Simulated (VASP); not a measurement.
**ThSi3: single point with PBE**

ThSi3:

```
CELL_PARAMETERS angstrom
4.25394 0.00000 0.00000
0.00000 4.25394 0.00000
0.00000 0.00000 4.25394
ATOMIC_POSITIONS crystal
Th 0.00000 0.00000 0.00000
Si 0.00000 0.50000 0.50000
Si 0.50000 0.50000 0.00000
Si 0.50000 0.00000 0.50000
```

```json
{"Program": "VASP 6.6.1", "Task": "single point", "Functional": "PBE", "Potentials or basis": "VASP PAW PBE potentials, release 64 (Th, Si)", "Cutoff": "520 eV", "k mesh": "8 × 8 × 8", "Occupations": "gaussian, width 0.05 eV", "Spin": "no spin polarisation", "Dipole correction": "no", "Further INCAR settings": "ALGO = Fast; EDIFF = 1e-06; NBANDS = 20"}
```

```json
{"Pressure": "-0.2 GPa", "Band gap on the k mesh": "zero (bands 12 and 13 overlap by 2.86 eV)"}
```

Levels at points of the mesh, in eV from the Fermi level:
| k point | band 9 | band 10 | band 11 | band 12 | band 13 | band 14 | band 15 | band 16 |
| --- | --- | --- | --- | --- | --- | --- | --- | --- |
| (0.00, 0.00, 0.00) | -2.72 | -2.72 | 0.13 | 0.13 | 0.13 | 1.26 | 1.26 | 1.26 |
| (0.50, 0.00, 0.00) | -3.55 | -3.18 | -0.54 | -0.54 | 0.30 | 0.89 | 1.96 | 2.45 |
| (0.50, 0.50, 0.00) | -2.36 | -2.36 | -1.00 | -0.75 | 0.20 | 0.20 | 2.67 | 2.67 |
| (0.50, 0.50, 0.50) | -2.19 | -2.19 | -2.19 | 2.28 | 2.28 | 2.28 | 2.38 | 2.99 |

Run time: 62 s on 1 thread of Intel(R) Xeon(R) Platinum 8488C (Sapphire Rapids) (shared host), peak memory 0.22 GiB.

Caveat: spin-orbit coupling is left out, which moves the levels of the heavy elements.
